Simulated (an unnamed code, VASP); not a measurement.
**Sn: VASP beside the unnamed code**

```xyz
2
Lattice="0.0000 3.2702 3.2702 3.2702 0.0000 3.2702 3.2702 3.2702 0.0000" Properties=species:S:1:pos:R:3 pbc="T T T"
Sn    0.0000    0.0000    0.0000
Sn    1.6351    1.6351    1.6351
```

Alike in both runs: task single point; functional PBEsol; k mesh 4 × 4 × 4; occupations gaussian, width 0.1 eV; no spin polarisation.

```csv
,VASP,unnamed code
version,VASP 6.6.1,unnamed code
potentials or method,"VASP PAW PBE potentials, release 64 (Sn_d)","scalar-relativistic, plane waves, PAW"
plane-wave cutoff (eV),520,420
valence electrons in the cell,28,28
```

```csv
,VASP,unnamed code,unnamed code less VASP
gap on the k mesh at the Fermi level (eV),none,none,-
pressure (GPa),0.6,0.6,+0.07
```

VASP's potentials were made for PBE, not for PBEsol. A gap of «none» marks a metal or a gap that the smearing closes.

The k mesh is coarse, so the values compare programs but aren't converged.

How long it took:

|  | VASP | unnamed code |
| --- | --- | --- |
| wall time | not given | 1.8 s |
| run on | 1 core | 2 threads |
| processor | Intel Xeon Platinum 8259CL (Skylake/Cascade Lake) | Intel Xeon at 2.5 GHz (Skylake/Cascade Lake) |
| launch command | `mpirun -np 1 vasp_std > vasp.out` | `dft run input.yaml --threads 2 --pin off --max-ram 5120MiB --backend cpu --events-out ev --progress --plain --runs-dir out` |

Each time is that of a single run on a host shared with other jobs, which can slow it. A run may also have computed things that aren't shown. The unnamed code was a development build. These times show the scale of the cost.
